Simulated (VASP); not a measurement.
# Lu (Pm-3m) in VASP: notebook

Runs on Lu. Level: LDA. Tasks: single point.

Everything below comes from runs of VASP 6.6.1. Logs are shortened: lines on timing, memory, paths and dates and some standing lists are left out, and cuts for length are marked.

### Step 1. The cell of the first run

The structure is cubic, space group Pm-3m (No. 221). Conventional cell: a = 3.051 Å, b = 3.051 Å, c = 3.051 Å, α = 90.00°, β = 90.00°, γ = 90.00°. Lu (site symmetry m-3m) has 6 Lu at 3.05 Å within 4.0 Å.

This isn't the form of Lu at room conditions, which is hcp.

### Step 2. Single point, LDA (28.40 Å³/atom)

Contents of INCAR:

```
SYSTEM = Lu
ALGO = Normal
EDIFF = 1E-6
ENCUT = 520
GGA = CA
ISIF = 2
ISMEAR = -1
LASPH = .True.
LCHARG = .False.
LREAL = .False.
LWAVE = .False.
NBANDS = 18
NELM = 100
PREC = Accurate
SIGMA = 0.1
```

Contents of KPOINTS:

```
k-points
0
Gamma
  12 12 12
  0 0 0
```

Contents of POSCAR:

```
Lu
1.0
    3.0510203025      0.0000000000      0.0000000000
    0.0000000000      3.0510203025      0.0000000000
    0.0000000000      0.0000000000      3.0510203025
Lu
1
Direct
    0.0000000000      0.0000000000      0.0000000000
```

Potentials or basis: VASP PAW PBE potentials, release 64 (Lu).

On the command line:

```
cat potpaw_PBE.64/Lu/POTCAR > POTCAR
mpirun -np 1 vasp_std > vasp.out
```

OUTCAR:

```text
SYSTEM = Lu
   EDIFF = 1E-6
   ENCUT = 520
   GGA = CA
   ISIF = 2
   ISMEAR = -1
   LASPH = .True.
   LREAL = .False.
   NELM = 100
   PREC = Accurate

 ion  position               nearest neighbor table
   1  0.000  0.000  0.000-

  LATTYP: Found a simple cubic cell.
 ALAT       =     3.0510203025

  Lattice vectors:

 A1 = (   3.0510203025,   0.0000000000,   0.0000000000)
 A2 = (   0.0000000000,   3.0510203025,   0.0000000000)
 A3 = (   0.0000000000,   0.0000000000,   3.0510203025)

Analysis of symmetry for initial positions (statically):
=====================================================================
 Subroutine PRICEL returns:
 Original cell was already a primitive cell.

 Routine SETGRP: Setting up the symmetry group for a
 simple cubic supercell.

 Subroutine GETGRP returns: Found 48 space group operations
 (whereof 48 operations were pure point group operations)
 out of a pool of 48 trial point group operations.

The static configuration has the point symmetry O_h .

Analysis of symmetry for dynamics (positions and initial velocities):
=====================================================================
 Subroutine PRICEL returns:
 Original cell was already a primitive cell.

 Routine SETGRP: Setting up the symmetry group for a
 simple cubic supercell.

 Subroutine GETGRP returns: Found 48 space group operations
 (whereof 48 operations were pure point group operations)
 out of a pool of 48 trial point group operations.

The dynamic configuration has the point symmetry O_h .

 Subroutine INISYM returns: Found 48 space group operations
 (whereof 48 operations are pure point group operations),
 and found     1 'primitive' translations

----------------------------------------------------------------------------------------

                                     Primitive cell

  volume of cell :      28.4011

  direct lattice vectors                    reciprocal lattice vectors
     3.051020303  0.000000000  0.000000000     0.327759209  0.000000000  0.000000000
     0.000000000  3.051020303  0.000000000     0.000000000  0.327759209  0.000000000
     0.000000000  0.000000000  3.051020303     0.000000000  0.000000000  0.327759209

  length of vectors
     3.051020303  3.051020303  3.051020303     0.327759209  0.327759209  0.327759209

  position of ions in fractional coordinates (direct lattice)
     0.000000000  0.000000000  0.000000000

  ion indices of the primitive-cell ions
   primitive index   ion index
                 1           1

----------------------------------------------------------------------------------------

 KPOINTS: k-points

Automatic generation of k-mesh.
 Grid dimensions read from file:
 generate k-points for:   12   12   12

 Generating k-lattice:

  Cartesian coordinates                     Fractional coordinates (reciprocal lattice)
     0.027313267  0.000000000  0.000000000     0.083333333  0.000000000  0.000000000
     0.000000000  0.027313267  0.000000000     0.000000000  0.083333333  0.000000000
     0.000000000  0.000000000  0.027313267     0.000000000  0.000000000  0.083333333

  Length of vectors
     0.027313267  0.027313267  0.027313267

  Shift w.r.t. Gamma in fractional coordinates (k-lattice)
     0.000000000  0.000000000  0.000000000

 Subroutine IBZKPT returns following result:
 ===========================================

 Found     84 irreducible k-points:

 Following reciprocal coordinates:
            Coordinates               Weight
  0.000000  0.000000  0.000000      1.000000
  0.083333  0.000000  0.000000      6.000000
  0.166667  0.000000  0.000000      6.000000
  0.250000  0.000000  0.000000      6.000000
  0.333333  0.000000  0.000000      6.000000
  0.416667  0.000000  0.000000      6.000000
[... 16 lines left out ...]
  0.333333  0.333333  0.000000     12.000000
  0.416667  0.333333  0.000000     24.000000
 [... further k-points ...]
   k-points           NKPTS =     84   k-points in BZ     NKDIM =     84   number of bands    NBANDS=     18
   number of dos      NEDOS =    301   number of ions     NIONS =      1
   total plane-waves  NPLWV =  13824
   dimension x,y,z NGX =    24 NGY =   24 NGZ =   24
   dimension x,y,z NGXF=    48 NGYF=   48 NGZF=   48
   ions per type =               1
   NGX,Y,Z   is equivalent  to a cutoff of  13.08, 13.08, 13.08 a.u.
   NGXF,Y,Z  is equivalent  to a cutoff of  26.15, 26.15, 26.15 a.u.
 SYSTEM =  Lu
   PREC   = accura    normal or accurate (medium, high low for compatibility)
   ISTART =      0    job   : 0-new  1-cont  2-samecut
   ICHARG =      2    charge: 1-file 2-atom 10-const
   ISPIN  =      1    spin polarized calculation?
   LNONCOLLINEAR =      F non collinear calculations
   LSORBIT =      F    spin-orbit coupling
   LASPH  =      T    aspherical Exc in radial PAW
   ENCUT  =  520.0 eV  38.22 Ry    6.18 a.u.   5.67  5.67  5.67*2*pi/ulx,y,z
   NELM   =    100;   NELMIN=  2; NELMDL= -5     # of ELM steps
   EDIFF  = 0.1E-05   stopping-criterion for ELM
   LREAL  =      F    real-space projection
   EDIFFG = 0.1E-04   stopping-criterion for IOM
   NSW    =      0    number of steps for IOM
   IBRION =     -1    ionic relax: 0-MD 1-quasi-New 2-CG
   NFREE  =      0    steps in history (QN), initial steepest desc. (CG)
   ISIF   =      2    stress and relaxation
   ISYM   =      2    0-nonsym 1-usesym 2-fastsym
   POTIM  = 0.5000    time-step for ionic-motion
   TEBEG  =    0.0;   TEEND  =   0.0 temperature during run
   PSTRESS=    0.0 pullay stress
   NELECT =      25.0000    total number of electrons
   NUPDOWN=      -1.0000    fix difference up-down
   EMIN   =  10.00;   EMAX   =-10.00  energy-range for DOS
   EFERMI =   0.00;   METHOD = LEGACY
   ISMEAR =    -1;   SIGMA  =   0.10  broadening in eV -4-tet -1-fermi 0-gaus
   EFERMI_NEDOS =   21; number of points for ismear=-14 and -15
   IALGO  =     38    algorithm
   IMIX   =      4    mixing-type and parameters
     AMIX     =   0.40;   BMIX     =  1.00
     AMIX_MAG =   1.60;   BMIX_MAG =  1.00
  volume/ion in A,a.u.               =      28.40       191.66
  Fermi-wavevector in a.u.,A,eV,Ry     =   1.568952  2.964890 33.492255  2.461611
  Thomas-Fermi vector in A             =   2.670907
   LORBIT       =      0    0 simple, 1 ext, 2 COOP (PROOUT), +10 PAW based schemes
   GGA     = CA    functional components
   LHFCALC =     F    Hartree Fock is set to
   AEXX    =    0.0000 exact exchange contribution
   IVDW    =     0    specifies the selected vdW correction
   LEPSILON=     F    determine dielectric tensor
   LRPA    =     F    only Hartree local field effects (RPA)
 non-spin polarized calculation
  energy-cutoff  :      520.00
  volume of cell :       28.40
 maximum number of plane-waves:       784
 NGX is ok and might be reduce to    24

 number of electron      25.0000010 magnetization

 Free energy of the ion-electron system (eV)
  ---------------------------------------------------
  ext. energy  EPLUGINS =         0.00000000
  ---------------------------------------------------
  free energy    TOTEN  =        -4.36203367 eV

  energy without entropy =       -4.29850172  energy(sigma->0) =       -4.33026769

 E-fermi :   1.9451     XC(G=0): -11.0366

 val. band max:        1.9332951689   @ k =   0.1667   0.0833   0.0000
 cond. band min:       1.9470894748   @ k =   0.3333   0.0000   0.0000
 fundamental gap:      0.0137943059
 Fermi energy:         1.9450806611

 k-point     1 :       0.0000    0.0000    0.0000
  band No.  band energies     occupation
      1     -54.1462      2.00000
      2     -24.6205      2.00000
      3     -24.6205      2.00000
      4     -24.6205      2.00000
      5      -3.9437      2.00000
      6      -3.2583      2.00000
[... 10 lines left out ...]
     17       8.8101      0.00000
     18      13.7845      0.00000

 k-point     2 :       0.0833    0.0000    0.0000
  band No.  band energies     occupation
      1     -54.1428      2.00000
      2     -24.6816      2.00000
      3     -24.6154      2.00000
      4     -24.6154      2.00000
      5      -3.7774      2.00000
      6      -3.2621      2.00000
[... 10 lines left out ...]
     17       8.8338      0.00000
     18      12.9388      0.00000

 k-point     3 :       0.1667    0.0000    0.0000
  band No.  band energies     occupation
      1     -54.1333      2.00000
      2     -24.8455      2.00000
      3     -24.6013      2.00000
      4     -24.6013      2.00000
      5      -3.3139      2.00000
      6      -3.2721      2.00000
[... 10 lines left out ...]
     17       8.8992      0.00000
     18      11.5471      0.00000

 k-point     4 :       0.2500    0.0000    0.0000
  band No.  band energies     occupation
      1     -54.1205      2.00000
      2     -25.0622      2.00000
      3     -24.5821      2.00000
      4     -24.5821      2.00000
      5      -3.2857      2.00000
      6      -3.2853      2.00000
[... 10 lines left out ...]
     17       8.9903      0.00000
     18      10.5336      0.00000

 k-point     5 :       0.3333    0.0000    0.0000
  band No.  band energies     occupation
      1     -54.1075      2.00000
      2     -25.2714      2.00000
      3     -24.5628      2.00000
      4     -24.5628      2.00000
      5      -3.3139      2.00000
      6      -3.2980      2.00000
[... 10 lines left out ...]
     17       9.0838      0.00000
     18      10.3357      0.00000

 k-point     6 :       0.4167    0.0000    0.0000
  band No.  band energies     occupation
      1     -54.0981      2.00000
      2     -25.4200      2.00000
      3     -24.5486      2.00000
      4     -24.5486      2.00000
      5      -3.3325      2.00000
      6      -3.3069      2.00000
[... 307 lines left out ...]
 k-point    21 :       0.4167    0.2500    0.0000
  band No.  band energies     occupation
      1     -54.0729      2.00000
      2     -25.3628      2.00000
      3     -24.9695      2.00000
      4     -24.5121      2.00000
      5      -3.3209      2.00000
      6      -3.2787      2.00000
[... 10 lines left out ...]
     17       7.3897      0.00000
     18      11.3149      0.00000

 k-point    22 :       0.5000    0.2500    0.0000
  band No.  band energies     occupation
      1     -54.0694      2.00000
      2     -25.4151      2.00000
      3     -24.9629      2.00000
      4     -24.5070      2.00000
      5      -3.3268      2.00000
      6      -3.2780      2.00000
[... 10 lines left out ...]
     17       7.4283      0.00000
     18      11.4139      0.00000

 k-point    23 :       0.3333    0.3333    0.0000
  band No.  band energies     occupation
      1     -54.0695      2.00000
      2     -25.1996      2.00000
      3     -25.1801      2.00000
      4     -24.5073      2.00000
      5      -3.3033      2.00000
      6      -3.3001      2.00000
[... 10 lines left out ...]
     17       6.7424      0.00000
     18      11.5064      0.00000

 k-point    24 :       0.4167    0.3333    0.0000
  band No.  band energies     occupation
      1     -54.0602      2.00000
      2     -25.3339      2.00000
      3     -25.1696      2.00000
      4     -24.4937      2.00000
      5      -3.3173      2.00000
      6      -3.2998      2.00000
[... 10 lines left out ...]
     17       6.7351      0.00000
     18      11.2650      0.00000

 [... further k-points ...]

------------------------ aborting loop because EDIFF is reached ----------------------------------------

  FORCE on cell =-STRESS in cart. coord.  units (eV):
  Direction    XX          YY          ZZ          XY          YZ          ZX
  --------------------------------------------------------------------------------------
  -------------------------------------------------------------------------------------
  Total        0.0159847      0.0159847      0.0159847      0.0000000      0.0000000      0.0000000
  in kB        0.9017358      0.9017358      0.9017358      0.0000000      0.0000000      0.0000000
  external PRESSURE =       0.9017358 kB  Pullay stress =       0.0000000 kB

 VOLUME and BASIS-vectors are now :
 -----------------------------------------------------------------------------
  energy-cutoff  :      520.00
  volume of cell :       28.40
      direct lattice vectors                 reciprocal lattice vectors
     3.051020303  0.000000000  0.000000000     0.327759209  0.000000000  0.000000000
     0.000000000  3.051020303  0.000000000     0.000000000  0.327759209  0.000000000
     0.000000000  0.000000000  3.051020303     0.000000000  0.000000000  0.327759209

 POSITION                                       TOTAL-FORCE (eV/Angst)
 -----------------------------------------------------------------------------------
      0.00000      0.00000      0.00000         0.000000      0.000000      0.000000
 -----------------------------------------------------------------------------------
    total drift:                                0.000000      0.000000     -0.000000

  FREE ENERGIE OF THE ION-ELECTRON SYSTEM (eV)
  ---------------------------------------------------
  free  energy   TOTEN  =        -4.3620336675 eV

  energy  without entropy=       -4.2985017197  energy(sigma->0) =       -4.33026769
```

Wall time 63 s (1 thread of Intel Xeon 8259CL, shared host); peak memory 0.14 GiB.

What came out:

```yaml
Free_energy: -4.3620 eV
Pressure: 0.1 GPa
Band_gap_on_the_k_mesh: zero (an odd number of electrons rules out a gap without spin polarisation)
```

Caveat: the PAW data sets were made with another functional, which shifts forces and pressure a little; spin-orbit coupling is left out, which moves the levels of the heavy elements.

[end of part 1 of 2]

The gap in the log of VASP goes by the Fermi energy; the results here count the filled bands.